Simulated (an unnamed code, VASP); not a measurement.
## AlO2 in VASP and in the unnamed code

```
Al O
1.0
     0.00000    2.44345    2.44345
     2.44345    0.00000    2.44345
     2.44345    2.44345    0.00000
Al O
1 2
Direct
  0.50000 0.50000 0.50000
  0.00000 0.00000 0.00000
  0.75000 0.75000 0.75000
```

Alike in both runs: functional PBE; k mesh 16 × 16 × 16; occupations gaussian, width 0.1 eV; collinear spin.

The unnamed code relaxed the structure, and its values are those at the end. VASP's run is a single point on that final structure, the one shown.

|  | VASP | unnamed code |
| --- | --- | --- |
| version | VASP 6.6.1 | unnamed code |
| potentials or method | VASP PAW PBE potentials, release 64 (Al, O) | scalar-relativistic, plane waves, PAW |
| plane-wave cutoff (eV) | 520 | 420 |
| valence electrons in the cell | 15 | 15 |

|  | VASP | unnamed code | unnamed code less VASP |
| --- | --- | --- | --- |
| gap on the k mesh at the Fermi level (eV) | none | none | - |
| pressure (GPa) | -0.2 | 0.0 | +0.20 |
| net moment per atom (μB) | 0.33 | 0.33 | 0.000 |
| size of the moment on the site where the two differ most (μB) | 0.56 | 0.61 | +0.049 |

Site moments also hang on the region over which each program counts them. A gap of «none» marks a metal or a gap that the smearing closes. The functional is the same, so the differences come from potentials, cutoffs and numerics.

How long it took:

- unnamed code: 41 s of wall time on 1 thread of an Intel Xeon Platinum 8375C (Ice Lake), started by `dft run input.yaml --threads 1 --pin off --max-ram 2560MiB --backend cpu --events-out ev --progress --plain --runs-dir out`.

Each time is that of a single run on a host shared with other jobs, which can slow it. The unnamed code's time covers its whole relaxation, of 4 steps. The unnamed code was a development build.
